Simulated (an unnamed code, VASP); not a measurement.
# One calculation of SrCl2, two programs

```
Sr Cl
1.0
     0.00000    3.49772    3.49772
     3.61979    0.00000    3.49772
     3.61979    3.49772    0.00000
Sr Cl
1 2
Direct
  0.00000 0.00000 0.00000
  0.25000 0.25000 0.25000
  0.75000 0.75000 0.75000
```

Change from the starting cell: uniaxial_x strain +3.5%.

Alike in both runs: task single point; functional r2SCAN; k mesh 6 × 6 × 6; no spin polarisation.

```csv
,VASP,unnamed code
version,VASP 6.6.1,unnamed code
potentials or method,"VASP PAW PBE potentials, release 64 (Sr_sv, Cl)","plane waves, PAW"
plane-wave cutoff (eV),520,500
occupations,"gaussian, width 0.01 eV",fixed
valence electrons in the cell,24,24
```

```tsv
	VASP	unnamed code	unnamed code less VASP
gap on the k mesh at the Fermi level (eV)	5.69	5.69	-0.001
pressure (GPa)	-1.2	-1.2	-0.03
traceless stress, the component that is largest in VASP (GPa)	-1.16	-1.17	-0.006
```

VASP's potentials were made for PBE, not for r2SCAN.
